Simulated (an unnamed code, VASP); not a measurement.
La: VASP beside the unnamed code

```
La
1.0
     3.77270    0.00000    0.00000
    -1.88635    3.26725    0.00000
     0.00000    0.00000   12.11270
La
4
Direct
  0.00000 0.00000 0.00000
  0.00000 0.00000 0.50000
  0.33333 0.66667 0.75000
  0.66667 0.33333 0.25000
```

Alike in both runs: task single point; functional PBE; k mesh 10 × 10 × 3; no spin polarisation.

|  | VASP | unnamed code |
| --- | --- | --- |
| version | VASP 6.6.1 | unnamed code |
| potentials or method | VASP PAW PBE potentials, release 64 (La) | plane waves (420 eV) with PAW, scalar-relativistic |
| plane-wave cutoff (eV) | 520 | 420 |
| occupations | methfessel-paxton of order 1, width 0.2 eV | cold, width 0.2 eV |
| valence electrons in the cell | 44 | 44 |

```csv
,VASP,unnamed code,unnamed code less VASP
pressure (GPa),0.0,-0.1,-0.11
"traceless stress, the component that is largest in VASP (GPa)",-0.10,-0.01,+0.089
```

Neither program's run includes spin-orbit coupling.

Cost of the runs:

|  | VASP | unnamed code |
| --- | --- | --- |
| wall time | not given | 12 s |
| run on | 1 core | 1 thread |
| processor | Intel Xeon 8259CL | Intel Xeon Platinum 8259CL (Skylake/Cascade Lake) |
| launch command | `mpirun -np 1 vasp_std > vasp.out` | `dft run input.yaml --threads 1 --pin off --max-ram 3584MiB --backend cpu --events-out ev --progress --plain --runs-dir out` |

Each time is that of a single run on a shared host, so it is rough. A run may also have computed things that aren't shown. The unnamed code was a development build.
